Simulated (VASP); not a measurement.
# SiO2 (P6_322) in VASP: further runs, part 2 of 2

VASP 6.6.1. Earlier steps stand in the parts before.

**3. Relaxation of cell and atoms, LDA, target pressure 3 GPa, at which the enthalpy is minimised**

This run uses another cell than the first one, of 15.06 Å³/atom.

Input file INCAR:

```
SYSTEM = SiO2
  ALGO = Normal
  EDIFF = 1E-7
  EDIFFG = -0.008
  ENCUT = 600
  IBRION = 2
  ISIF = 3
  ISMEAR = 0
  LASPH = .True.
  LCHARG = .False.
  LREAL = .False.
  LWAVE = .False.
  NELM = 80
  NSW = 70
  PREC = Accurate
  PSTRESS = 30.0
  SIGMA = 0.02
```

Input file KPOINTS:

```
k-points
0
Gamma
  6 6 4
  0 0 0
```

Input file POSCAR:

```
SiO2
1.0
    4.9675030640      0.0000000000      0.0000000000
   -2.4837515320      4.3019838468      0.0000000000
    0.0000000000      0.0000000000      8.4585548371
Si O
4 8
Direct
    0.6666666667      0.3333333333      0.9370470953
    0.6666666667      0.3333333333      0.5629529047
    0.3333333333      0.6666666667      0.0629529047
    0.3333333333      0.6666666667      0.4370470953
    0.0000000000      0.4120636141      0.0000000000
    0.4120636141      0.4120636141      0.5000000000
    0.5879363859      0.0000000000      0.5000000000
    0.5879363859      0.5879363859      0.0000000000
    0.0000000000      0.5879363859      0.5000000000
    0.6666666667      0.3333333333      0.7500000000
    0.3333333333      0.6666666667      0.2500000000
    0.4120636141      0.0000000000      0.0000000000
```

Potentials or basis: VASP PAW LDA potentials, release 64 (Si, O).

The run is started by

```bash
cat potpaw_LDA.64/Si/POTCAR potpaw_LDA.64/O/POTCAR > POTCAR
mpirun -np 1 vasp_std > vasp.out
```

OUTCAR:

```text
SYSTEM = SiO2
   EDIFF = 1E-7
   EDIFFG = -0.008
   ENCUT = 600
   IBRION = 2
   ISIF = 3
   ISMEAR = 0
   LASPH = .True.
   LREAL = .False.
   NELM = 80
   NSW = 70
   PREC = Accurate
   PSTRESS = 30.0

 ion  position               nearest neighbor table
   1  0.667  0.333  0.937-  10 1.58   5 1.59  12 1.59   8 1.59   3 3.06   3 3.06   3 3.06
   2  0.667  0.333  0.563-  10 1.58   7 1.59   9 1.59   6 1.59   4 3.06   4 3.06   4 3.06
   3  0.333  0.667  0.063-  11 1.58  12 1.59   5 1.59   8 1.59   1 3.06   1 3.06   1 3.06
   4  0.333  0.667  0.437-  11 1.58   9 1.59   7 1.59   6 1.59   2 3.06   2 3.06   2 3.06
   5  0.000  0.412  0.000-   1 1.59   3 1.59
   6  0.412  0.412  0.500-   4 1.59   2 1.59
   7  0.588  0.000  0.500-   2 1.59   4 1.59
   8  0.588  0.588  0.000-   1 1.59   3 1.59
   9  0.000  0.588  0.500-   4 1.59   2 1.59
  10  0.667  0.333  0.750-   1 1.58   2 1.58
  11  0.333  0.667  0.250-   3 1.58   4 1.58
  12  0.412  0.000  0.000-   3 1.59   1 1.59

  LATTYP: Found a hexagonal cell.
 ALAT       =     4.9675030640
 C/A-ratio  =     1.7027779808

  Lattice vectors:

 A1 = (   4.9675030640,   0.0000000000,   0.0000000000)
 A2 = (  -2.4837515320,   4.3019838468,   0.0000000000)
 A3 = (   0.0000000000,   0.0000000000,   8.4585548371)

Analysis of symmetry for initial positions (statically):
=====================================================================
 Subroutine PRICEL returns:
 Original cell was already a primitive cell.

 Routine SETGRP: Setting up the symmetry group for a
 hexagonal supercell.

 Subroutine GETGRP returns: Found 12 space group operations
 (whereof  6 operations were pure point group operations)
 out of a pool of 24 trial point group operations.

The static configuration has the point symmetry D_3 .
 The point group associated with its full space group is D_6 .

Analysis of symmetry for dynamics (positions and initial velocities):
=====================================================================
 Subroutine PRICEL returns:
 Original cell was already a primitive cell.

 Routine SETGRP: Setting up the symmetry group for a
 hexagonal supercell.

 Subroutine GETGRP returns: Found 12 space group operations
 (whereof  6 operations were pure point group operations)
 out of a pool of 24 trial point group operations.

The dynamic configuration has the point symmetry D_3 .
 The point group associated with its full space group is D_6 .

 Subroutine INISYM returns: Found 12 space group operations
 (whereof  6 operations are pure point group operations),
 and found     1 'primitive' translations

----------------------------------------------------------------------------------------

                                     Primitive cell

  volume of cell :     180.7603

  direct lattice vectors                    reciprocal lattice vectors
     4.967503064  0.000000000  0.000000000     0.201308381  0.116225448  0.000000000
    -2.483751532  4.301983847  0.000000000     0.000000000  0.232450896  0.000000000
     0.000000000  0.000000000  8.458554837     0.000000000  0.000000000  0.118223505

  length of vectors
     4.967503064  4.967503064  8.458554837     0.232450896  0.232450896  0.118223505

  position of ions in fractional coordinates (direct lattice)
     0.666666667  0.333333333  0.937047095
     0.666666667  0.333333333  0.562952905
     0.333333333  0.666666667  0.062952905
     0.333333333  0.666666667  0.437047095
     1.000000000  0.412063614  0.000000000
     0.412063614  0.412063614  0.500000000
     0.587936386  0.000000000  0.500000000
     0.587936386  0.587936386  0.000000000
[... 75 lines left out ...]
   NGX,Y,Z   is equivalent  to a cutoff of  13.39, 13.39, 13.76 a.u.
   NGXF,Y,Z  is equivalent  to a cutoff of  26.77, 26.77, 27.52 a.u.
 SYSTEM =  SiO2
   PREC   = accura    normal or accurate (medium, high low for compatibility)
   ISTART =      0    job   : 0-new  1-cont  2-samecut
   ICHARG =      2    charge: 1-file 2-atom 10-const
   ISPIN  =      1    spin polarized calculation?
   LNONCOLLINEAR =      F non collinear calculations
   LSORBIT =      F    spin-orbit coupling
   LASPH  =      T    aspherical Exc in radial PAW
   ENCUT  =  600.0 eV  44.10 Ry    6.64 a.u.   9.92  9.92 16.89*2*pi/ulx,y,z
   NELM   =     80;   NELMIN=  2; NELMDL= -5     # of ELM steps
   EDIFF  = 0.1E-06   stopping-criterion for ELM
   LREAL  =      F    real-space projection
   EDIFFG = -.8E-02   stopping-criterion for IOM
   NSW    =     70    number of steps for IOM
   IBRION =      2    ionic relax: 0-MD 1-quasi-New 2-CG
   NFREE  =      1    steps in history (QN), initial steepest desc. (CG)
   ISIF   =      3    stress and relaxation
   ISYM   =      2    0-nonsym 1-usesym 2-fastsym
   POTIM  = 0.5000    time-step for ionic-motion
   TEBEG  =    0.0;   TEEND  =   0.0 temperature during run
   PSTRESS=   30.0 pullay stress
   NELECT =      64.0000    total number of electrons
   NUPDOWN=      -1.0000    fix difference up-down
   EMIN   =  10.00;   EMAX   =-10.00  energy-range for DOS
   EFERMI =   0.00;   METHOD = LEGACY
   ISMEAR =     0;   SIGMA  =   0.02  broadening in eV -4-tet -1-fermi 0-gaus
   EFERMI_NEDOS =   21; number of points for ismear=-14 and -15
   IALGO  =     38    algorithm
   IMIX   =      4    mixing-type and parameters
     AMIX     =   0.40;   BMIX     =  1.00
     AMIX_MAG =   1.60;   BMIX_MAG =  1.00
  volume/ion in A,a.u.               =      15.06       101.65
  Fermi-wavevector in a.u.,A,eV,Ry     =   1.158156  2.188598 18.249844  1.341326
  Thomas-Fermi vector in A             =   2.294761
   LORBIT       =      0    0 simple, 1 ext, 2 COOP (PROOUT), +10 PAW based schemes
   GGA     = CA    functional components
   LHFCALC =     F    Hartree Fock is set to
   AEXX    =    0.0000 exact exchange contribution
   IVDW    =     0    specifies the selected vdW correction
   LEPSILON=     F    determine dielectric tensor
   LRPA    =     F    only Hartree local field effects (RPA)
 conjugate gradient relaxation of ions
 non-spin polarized calculation
 Gauss-broadening in eV      SIGMA  =   0.02
  energy-cutoff  :      600.00
  volume of cell :      180.76
 maximum number of plane-waves:      6072
 NGX is ok and might be reduce to    40

--------------------------------------- Ionic step        1  -------------------------------------------

 number of electron      64.0000005 magnetization

 Free energy of the ion-electron system (eV)
  ---------------------------------------------------
  ext. energy  EPLUGINS =         0.00000000
  ---------------------------------------------------
  free energy    TOTEN  =      -103.63987557 eV

  energy without entropy =     -103.63987557  energy(sigma->0) =     -103.63987557

------------------------ aborting loop because EDIFF is reached ----------------------------------------

  FORCE on cell =-STRESS in cart. coord.  units (eV):
  Direction    XX          YY          ZZ          XY          YZ          ZX
  --------------------------------------------------------------------------------------
  -------------------------------------------------------------------------------------
  Total        5.7969570      5.7969570      5.9539524      0.0000000      0.0000000      0.0000000
  in kB       51.3815943     51.3815943     52.7731297      0.0000000      0.0000000      0.0000000
  external PRESSURE =      21.8454394 kB  Pullay stress =      30.0000000 kB
[... 127 lines left out ...]
  energy  without entropy=     -103.7052393575  energy(sigma->0) =     -103.70523936

  enthalpy is  TOTEN    =      -100.2774856736 eV   P V=        3.4277536838

 E-fermi :  -0.0134     XC(G=0):  -8.8224

 val. band max:       -0.1597626193   @ k =   0.0000   0.0000   0.2500
 cond. band min:       5.2730737536   @ k =   0.0000   0.0000   0.0000
 fundamental gap:      5.4328363729
 Fermi energy:        -0.0134426384

 k-point     1 :       0.0000    0.0000    0.0000
  band No.  band energies     occupation
      1     -19.5889      2.00000
      2     -19.2239      2.00000
      3     -17.8753      2.00000
      4     -17.3855      2.00000
      5     -17.3855      2.00000
      6     -17.3751      2.00000
[... 871 lines left out ...]
     38       8.8230      0.00000
     39       9.9906      0.00000

[... ionic steps 4 to 32 ...]

--------------------------------------- Ionic step       33  -------------------------------------------

 number of electron      63.9999978 magnetization

------------------------ aborting loop because EDIFF is reached ----------------------------------------
[... 91 lines left out ...]
--------------------------------------- Ionic step       35  -------------------------------------------

 number of electron      63.9999978 magnetization

 Free energy of the ion-electron system (eV)
  ---------------------------------------------------
  ext. energy  EPLUGINS =         0.00000000
  ---------------------------------------------------
  free energy    TOTEN  =      -103.59700665 eV

  energy without entropy =     -103.59700665  energy(sigma->0) =     -103.59700665

 E-fermi :   0.0994     XC(G=0):  -8.9624

 val. band max:        0.0139327229   @ k =   0.0000   0.0000   0.2500
 cond. band min:       5.5074218010   @ k =   0.0000   0.0000   0.0000
 fundamental gap:      5.4934890781
 Fermi energy:         0.0993604475

 k-point     1 :       0.0000    0.0000    0.0000
  band No.  band energies     occupation
      1     -19.4381      2.00000
      2     -19.0310      2.00000
      3     -17.8888      2.00000
      4     -17.2103      2.00000
      5     -17.1190      2.00000
      6     -17.1190      2.00000
[... 914 lines left out ...]
  energy  without entropy=     -103.5970066504  energy(sigma->0) =     -103.59700665

  enthalpy is  TOTEN    =      -100.4057587953 eV   P V=        3.1912478551

 reached required accuracy - stopping structural energy minimisation
```

Wall time 56 min (1 thread of Oxide Virtual Turin-like, shared host); peak memory 0.31 GiB.

Results:

* Free energy: -103.5970 eV
* Relaxed volume: 14.20 Å³/atom
* Relaxed cell: a = 4.803 Å, b = 4.803 Å, c = 8.531 Å, α = 90.00°, β = 90.00°, γ = 120.00°
* Space group after relaxing (to 0.1 Å): P6_322 (No. 182)
* Energy change on relaxing (the run minimises the enthalpy): +3.6 meV/atom
* Ionic steps: 35
* Pressure after relaxing: 3.0 GPa
* Band gap on the k mesh: 5.49 eV (least direct gap 5.62 eV)

Forces in eV/Å, atoms in the order of the input:
```
Si   0.000  0.000  0.002
Si   0.000  0.000 -0.002
Si   0.000  0.000 -0.002
Si   0.000  0.000  0.002
O   -0.001  0.001  0.000
O    0.001  0.001  0.000
O   -0.001  0.000  0.000
O   -0.001 -0.001  0.000
O    0.001 -0.001  0.000
O    0.000  0.000  0.000
O    0.000  0.000  0.000
O    0.001  0.000  0.000
```

Step by step:
```tsv
step	energy change (eV)	largest force (eV/Å)	pressure (GPa)	volume (Å³)
1	0.0000	0.3303	5.18	180.76
2	-0.0843	0.0809	-0.77	186.19
3	-0.0654	0.1531	2.53	183.06
4	-0.0654	0.1570	2.52	182.58
5	-0.0600	0.3807	2.41	181.12
6	-0.0239	0.9541	2.06	178.22
7	-0.0239	0.9483	2.05	178.15
8	-0.0236	0.9309	2.04	177.94
9	-0.0227	0.8950	2.02	177.51
10	-0.0198	0.8223	1.97	176.67
11	-0.0085	0.6710	1.82	174.99
12	0.0409	0.3463	1.40	171.67
13	0.0257	0.4244	1.51	172.43
14	0.0238	0.3349	1.88	172.25
15	0.0264	0.0589	2.98	171.70
16	0.0274	0.0304	3.09	171.64
17	0.0263	0.0482	3.11	171.64
18	0.0240	0.1011	3.17	171.65
19	0.0239	0.2048	3.30	171.67
20	0.0232	0.1507	3.23	171.66
21	0.0201	0.0625	3.10	171.78
22	0.0180	0.0324	2.98	171.87
23	0.0180	0.0306	2.96	171.87
24	0.0181	0.0254	2.88	171.85
25	0.0185	0.0463	2.72	171.82
26	0.0188	0.0440	2.72	171.80
27	0.0196	0.0373	2.73	171.75
28	0.0215	0.0238	2.74	171.64
29	0.0252	0.0066	2.77	171.42
30	0.0330	0.0587	2.83	170.98
31	0.0351	0.0730	2.85	170.86
32	0.0399	0.0270	2.98	170.59
33	0.0417	0.0110	3.02	170.50
34	0.0420	0.0088	3.01	170.48
35	0.0429	0.0020	2.98	170.43
```

Final structure:
```
Si O
1.0
     4.80288    0.00000    0.00000
    -2.40144    4.15942    0.00000
     0.00000    0.00000    8.53130
Si O
4 8
Cartesian
  2.4014 1.3865 7.9878
  2.4014 1.3865 4.8092
  0.0000 2.7729 0.5435
  0.0000 2.7729 3.7221
  3.9027 1.5591 0.0000
  0.9002 1.5591 4.2657
  3.0025 0.0000 4.2657
  1.5013 2.6003 0.0000
  -1.5013 2.6003 4.2657
  2.4014 1.3865 6.3985
  0.0000 2.7729 2.1328
  1.8003 0.0000 0.0000
```

Levels at points of the mesh, in eV from the valence-band top:
```
           k point  band 29  band 30  band 31  band 32  band 33  band 34  band 35  band 36
(0.00, 0.00, 0.00)    -0.71    -0.71    -0.12    -0.12     5.49     7.97     8.16     9.26
(0.50, 0.00, 0.00)    -0.94    -0.75    -0.68    -0.12     7.88     8.52     8.68     8.97
(0.00, 0.00, 0.50)    -0.68    -0.68    -0.12    -0.12     6.33     6.33     9.11     9.11
(0.50, 0.00, 0.50)    -0.76    -0.76    -0.45    -0.45     8.29     8.29     8.70     8.70
```

Caveat: the cell is relaxed towards a set pressure, so the run minimises the enthalpy, not the energy. A k mesh can miss the band edges.
